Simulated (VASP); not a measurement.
# K (Im-3m) in VASP: relaxation of cell and atoms with LDA

Aim: the relaxation of cell and atoms of K with LDA.

Program: VASP 6.6.1. These are calculated values, not measurements. Logs are shortened: lines on timing, memory, paths and dates and some standing lists are left out, and cuts for length are marked.

## Step 1: The cell of the first run

The structure is cubic, space group Im-3m (No. 229). Conventional cell: a = 5.049 Å, b = 5.049 Å, c = 5.049 Å, α = 90.00°, β = 90.00°, γ = 90.00°. K (site symmetry m-3m) has 14 K at 4.37 to 5.05 Å within 5.7 Å.

## Step 2: Relaxation of cell and atoms, LDA

File INCAR:

```
SYSTEM = K
PREC = Accurate
ENCUT = 500
EDIFF = 1E-7
ISMEAR = 0
SIGMA = 0.1
LREAL = .FALSE.
LASPH = .TRUE.
NELM = 120
ALGO = Normal
ISIF = 3
LWAVE = .FALSE.
LCHARG = .FALSE.
IBRION = 2
NSW = 100
EDIFFG = -0.002
GGA_COMPAT = .FALSE.
NELMIN = 4
```

File KPOINTS:

```
Automatic mesh
0
G
  12 12 12
  0 0 0
```

File POSCAR:

```
K
1.0
   -2.5247269987      2.5247269987      2.5247269987
    2.5247269987     -2.5247269987      2.5247269987
    2.5247269987      2.5247269987     -2.5247269987
K
1
Direct
    0.0000000000      0.0000000000      0.0000000000
```

Potentials or basis: VASP PAW LDA potentials, release 64 (K_sv).

Command:

```bash
$ cat potpaw_LDA.64/K_sv/POTCAR > POTCAR
$ mpirun -np 1 vasp_std > vasp.out
```

OUTCAR:

```text
SYSTEM = K
   PREC = Accurate
   ENCUT = 500
   EDIFF = 1E-7
   ISMEAR = 0
   LREAL = .FALSE.
   LASPH = .TRUE.
   NELM = 120
   ISIF = 3
   IBRION = 2
   NSW = 100
   EDIFFG = -0.002
   NELMIN = 4

 ion  position               nearest neighbor table
   1  0.000  0.000  0.000-

  LATTYP: Found a body centered cubic cell.
 ALAT       =     5.0494539974

  Lattice vectors:

 A1 = (  -2.5247269987,   2.5247269987,   2.5247269987)
 A2 = (   2.5247269987,  -2.5247269987,   2.5247269987)
 A3 = (   2.5247269987,   2.5247269987,  -2.5247269987)

Analysis of symmetry for initial positions (statically):
=====================================================================
 Subroutine PRICEL returns:
 Original cell was already a primitive cell.

 Routine SETGRP: Setting up the symmetry group for a
 body centered cubic supercell.

 Subroutine GETGRP returns: Found 48 space group operations
 (whereof 48 operations were pure point group operations)
 out of a pool of 48 trial point group operations.

The static configuration has the point symmetry O_h .

Analysis of symmetry for dynamics (positions and initial velocities):
=====================================================================
 Subroutine PRICEL returns:
 Original cell was already a primitive cell.

 Routine SETGRP: Setting up the symmetry group for a
 body centered cubic supercell.

 Subroutine GETGRP returns: Found 48 space group operations
 (whereof 48 operations were pure point group operations)
 out of a pool of 48 trial point group operations.

The dynamic configuration has the point symmetry O_h .

 Subroutine INISYM returns: Found 48 space group operations
 (whereof 48 operations are pure point group operations),
 and found     1 'primitive' translations

----------------------------------------------------------------------------------------

                                     Primitive cell

  volume of cell :      64.3729

  direct lattice vectors                    reciprocal lattice vectors
    -2.524726999  2.524726999  2.524726999     0.000000000  0.198041214  0.198041214
     2.524726999 -2.524726999  2.524726999     0.198041214  0.000000000  0.198041214
     2.524726999  2.524726999 -2.524726999     0.198041214  0.198041214  0.000000000

  length of vectors
     4.372955437  4.372955437  4.372955437     0.280072571  0.280072571  0.280072571

  position of ions in fractional coordinates (direct lattice)
     0.000000000  0.000000000  0.000000000

  ion indices of the primitive-cell ions
   primitive index   ion index
                 1           1

----------------------------------------------------------------------------------------

 KPOINTS: Automatic mesh

Automatic generation of k-mesh.
 Grid dimensions read from file:
 generate k-points for:   12   12   12

 Generating k-lattice:

  Cartesian coordinates                     Fractional coordinates (reciprocal lattice)
     0.000000000  0.016503435  0.016503435     0.083333333  0.000000000  0.000000000
     0.016503435  0.000000000  0.016503435     0.000000000  0.083333333  0.000000000
     0.016503435  0.016503435  0.000000000     0.000000000  0.000000000  0.083333333

  Length of vectors
     0.023339381  0.023339381  0.023339381

  Shift w.r.t. Gamma in fractional coordinates (k-lattice)
     0.000000000  0.000000000  0.000000000

 Subroutine IBZKPT returns following result:
 ===========================================

 Found     72 irreducible k-points:

 Following reciprocal coordinates:
            Coordinates               Weight
  0.000000  0.000000  0.000000      1.000000
  0.083333  0.000000  0.000000     12.000000
  0.166667  0.000000  0.000000     12.000000
  0.250000  0.000000  0.000000     12.000000
  0.333333  0.000000  0.000000     12.000000
  0.416667  0.000000  0.000000     12.000000
[... 16 lines left out ...]
  0.333333  0.083333  0.083333     24.000000
  0.416667  0.083333  0.083333     12.000000
 [... further k-points ...]
   k-points           NKPTS =     72   k-points in BZ     NKDIM =     72   number of bands    NBANDS=      8
   number of dos      NEDOS =    301   number of ions     NIONS =      1
   total plane-waves  NPLWV =  32768
   dimension x,y,z NGX =    32 NGY =   32 NGZ =   32
   dimension x,y,z NGXF=    64 NGYF=   64 NGZF=   64
   ions per type =               1
   NGX,Y,Z   is equivalent  to a cutoff of  12.17, 12.17, 12.17 a.u.
   NGXF,Y,Z  is equivalent  to a cutoff of  24.33, 24.33, 24.33 a.u.
 SYSTEM =  K
   PREC   = accura    normal or accurate (medium, high low for compatibility)
   ISTART =      0    job   : 0-new  1-cont  2-samecut
   ICHARG =      2    charge: 1-file 2-atom 10-const
   ISPIN  =      1    spin polarized calculation?
   LNONCOLLINEAR =      F non collinear calculations
   LSORBIT =      F    spin-orbit coupling
   LASPH  =      T    aspherical Exc in radial PAW
   ENCUT  =  500.0 eV  36.75 Ry    6.06 a.u.   7.97  7.97  7.97*2*pi/ulx,y,z
   NELM   =    120;   NELMIN=  4; NELMDL= -5     # of ELM steps
   EDIFF  = 0.1E-06   stopping-criterion for ELM
   LREAL  =      F    real-space projection
   EDIFFG = -.2E-02   stopping-criterion for IOM
   NSW    =    100    number of steps for IOM
   IBRION =      2    ionic relax: 0-MD 1-quasi-New 2-CG
   NFREE  =      1    steps in history (QN), initial steepest desc. (CG)
   ISIF   =      3    stress and relaxation
   ISYM   =      2    0-nonsym 1-usesym 2-fastsym
   POTIM  = 0.5000    time-step for ionic-motion
   TEBEG  =    0.0;   TEEND  =   0.0 temperature during run
   PSTRESS=    0.0 pullay stress
   NELECT =       9.0000    total number of electrons
   NUPDOWN=      -1.0000    fix difference up-down
   EMIN   =  10.00;   EMAX   =-10.00  energy-range for DOS
   EFERMI =   0.00;   METHOD = LEGACY
   ISMEAR =     0;   SIGMA  =   0.10  broadening in eV -4-tet -1-fermi 0-gaus
   EFERMI_NEDOS =   21; number of points for ismear=-14 and -15
   IALGO  =     38    algorithm
   IMIX   =      4    mixing-type and parameters
     AMIX     =   0.40;   BMIX     =  1.00
     AMIX_MAG =   1.60;   BMIX_MAG =  1.00
  volume/ion in A,a.u.               =      64.37       434.41
  Fermi-wavevector in a.u.,A,eV,Ry     =   0.849678  1.605659  9.822772  0.721953
  Thomas-Fermi vector in A             =   1.965537
   LORBIT       =      0    0 simple, 1 ext, 2 COOP (PROOUT), +10 PAW based schemes
   GGA     = CA    functional components
   LHFCALC =     F    Hartree Fock is set to
   AEXX    =    0.0000 exact exchange contribution
   IVDW    =     0    specifies the selected vdW correction
   LEPSILON=     F    determine dielectric tensor
   LRPA    =     F    only Hartree local field effects (RPA)
 conjugate gradient relaxation of ions
 non-spin polarized calculation
 Gauss-broadening in eV      SIGMA  =   0.10
  energy-cutoff  :      500.00
  volume of cell :       64.37
 maximum number of plane-waves:      1664
   NGX = 15   NGY = 15   NGZ = 15

--------------------------------------- Ionic step        1  -------------------------------------------

 number of electron       8.9999998 magnetization

 Free energy of the ion-electron system (eV)
  ---------------------------------------------------
  ext. energy  EPLUGINS =         0.00000000
  ---------------------------------------------------
  free energy    TOTEN  =        -1.16567749 eV

  energy without entropy =       -1.16093779  energy(sigma->0) =       -1.16330764

------------------------ aborting loop because EDIFF is reached ----------------------------------------

  FORCE on cell =-STRESS in cart. coord.  units (eV):
  Direction    XX          YY          ZZ          XY          YZ          ZX
  --------------------------------------------------------------------------------------
  -------------------------------------------------------------------------------------
  Total       -0.0121156     -0.0121156     -0.0121156     -0.0000000      0.0000000     -0.0000000
  in kB       -0.3015456     -0.3015456     -0.3015456     -0.0000000      0.0000000     -0.0000000
  external PRESSURE =      -0.3015456 kB  Pullay stress =       0.0000000 kB

 VOLUME and BASIS-vectors are now :
 -----------------------------------------------------------------------------
  energy-cutoff  :      500.00
  volume of cell :       64.37
      direct lattice vectors                 reciprocal lattice vectors
    -2.524726999  2.524726999  2.524726999     0.000000000  0.198041214  0.198041214
     2.524726999 -2.524726999  2.524726999     0.198041214  0.000000000  0.198041214
     2.524726999  2.524726999 -2.524726999     0.198041214  0.198041214  0.000000000
[... 36 lines left out ...]
 POSITION                                       TOTAL-FORCE (eV/Angst)
 -----------------------------------------------------------------------------------
      2.52325      2.52325     -2.52325         0.000000      0.000000     -0.000000
 -----------------------------------------------------------------------------------
    total drift:                                0.000000      0.000000     -0.000000

  FREE ENERGIE OF THE ION-ELECTRON SYSTEM (eV)
  ---------------------------------------------------
  free  energy   TOTEN  =        -1.1656950144 eV

  energy  without entropy=       -1.1609573902  energy(sigma->0) =       -1.16332620

--------------------------------------- Ionic step        3  -------------------------------------------

 number of electron       8.9999998 magnetization

 Free energy of the ion-electron system (eV)
  ---------------------------------------------------
  ext. energy  EPLUGINS =         0.00000000
  ---------------------------------------------------
  free energy    TOTEN  =        -1.16571332 eV

  energy without entropy =       -1.16097971  energy(sigma->0) =       -1.16334651

 E-fermi :  -0.0074     XC(G=0):  -6.2378

 val. band max:       -0.0254177967   @ k =   0.2500   0.2500   0.0000
 cond. band min:       0.0393022991   @ k =   0.3333   0.1667   0.0000
 fundamental gap:      0.0647200957
 Fermi energy:        -0.0074397967

 k-point     1 :       0.0000    0.0000    0.0000
  band No.  band energies     occupation
      1     -31.7365      2.00000
      2     -15.4027      2.00000
      3     -15.4027      2.00000
      4     -15.4027      2.00000
      5      -2.3642      2.00000
      6       4.2877      0.00000
      7       4.2877      0.00000
      8       4.2877      0.00000

 k-point     2 :       0.0833    0.0000    0.0000
  band No.  band energies     occupation
      1     -31.7359      2.00000
      2     -15.4106      2.00000
      3     -15.4052      2.00000
      4     -15.4027      2.00000
      5      -2.2666      2.00000
      6       4.1696      0.00000
      7       4.1736      0.00000
      8       4.3699      0.00000
[... 221 lines left out ...]
 k-point    23 :       0.3333    0.0833    0.0833
  band No.  band energies     occupation
      1     -31.7283      2.00000
      2     -15.5041      2.00000
      3     -15.4411      2.00000
      4     -15.4100      2.00000
      5      -0.0392      1.34689
      6       1.5275      0.00000
      7       2.8131      0.00000
      8       5.0126      0.00000

 k-point    24 :       0.4167    0.0833    0.0833
  band No.  band energies     occupation
      1     -31.7278      2.00000
      2     -15.5091      2.00000
      3     -15.4449      2.00000
      4     -15.4102      2.00000
      5       0.5929      0.00000
      6       0.8933      0.00000
      7       2.7619      0.00000
      8       4.8949      0.00000

 [... further k-points ...]

------------------------ aborting loop because EDIFF is reached ----------------------------------------

  FORCE on cell =-STRESS in cart. coord.  units (eV):
  Direction    XX          YY          ZZ          XY          YZ          ZX
  --------------------------------------------------------------------------------------
  -------------------------------------------------------------------------------------
  Total       -0.0014281     -0.0014281     -0.0014281     -0.0000000     -0.0000000      0.0000000
  in kB       -0.0357274     -0.0357274     -0.0357274     -0.0000000     -0.0000000      0.0000000
  external PRESSURE =      -0.0357274 kB  Pullay stress =       0.0000000 kB

 VOLUME and BASIS-vectors are now :
 -----------------------------------------------------------------------------
  energy-cutoff  :      500.00
  volume of cell :       64.04
      direct lattice vectors                 reciprocal lattice vectors
    -2.520376918  2.520376918  2.520376918     0.000000000  0.198383026  0.198383026
     2.520376918 -2.520376918  2.520376918     0.198383026  0.000000000  0.198383026
     2.520376918  2.520376918 -2.520376918     0.198383026  0.198383026  0.000000000

 POSITION                                       TOTAL-FORCE (eV/Angst)
 -----------------------------------------------------------------------------------
      0.00000      0.00000      0.00000        -0.000000      0.000000     -0.000000
 -----------------------------------------------------------------------------------
    total drift:                               -0.000000      0.000000     -0.000000

  FREE ENERGIE OF THE ION-ELECTRON SYSTEM (eV)
  ---------------------------------------------------
  free  energy   TOTEN  =        -1.1657133168 eV

  energy  without entropy=       -1.1609797078  energy(sigma->0) =       -1.16334651

 reached required accuracy - stopping structural energy minimisation
```

Run time: 31 s. Hardware: 1 thread of Intel Xeon 8481C, shared host; peak memory 0.17 GiB.

Results:

- Free energy: -1.1657 eV
- Relaxed volume: 64.04 Å³/atom
- Relaxed cell: a = 4.365 Å, b = 4.365 Å, c = 4.365 Å, α = 109.47°, β = 109.47°, γ = 109.47°
- Space group after relaxing (to 0.1 Å): Im-3m (No. 229)
- Energy gained by relaxing: 0.0 meV/atom
- Ionic steps: 3
- Pressure after relaxing: 0.0 GPa
- Band gap on the k mesh: zero (an odd number of electrons rules out a gap without spin polarisation)

Final structure:
```
K
1.0
    -2.52038    2.52038    2.52038
     2.52038   -2.52038    2.52038
     2.52038    2.52038   -2.52038
K
1
Cartesian
  0.0000 0.0000 0.0000
```

Levels at points of the mesh, in eV from the Fermi level:
| k point | band 1 | band 2 | band 3 | band 4 | band 5 | band 6 | band 7 | band 8 |
| --- | --- | --- | --- | --- | --- | --- | --- | --- |
| (0.00, 0.00, 0.00) | -31.73 | -15.40 | -15.40 | -15.40 | -2.36 | 4.30 | 4.30 | 4.30 |
| (0.50, 0.00, 0.00) | -31.72 | -15.51 | -15.43 | -15.40 | 0.40 | 0.83 | 3.12 | 5.03 |
| (0.50, 0.50, 0.50) | -31.71 | -15.48 | -15.48 | -15.48 | 1.60 | 1.60 | 3.86 | 3.86 |

LDA usually gives volumes a few per cent too small. Zero-point motion and thermal expansion aren't in these numbers.

The gap in the log of VASP goes by the Fermi energy; the results here count the filled bands.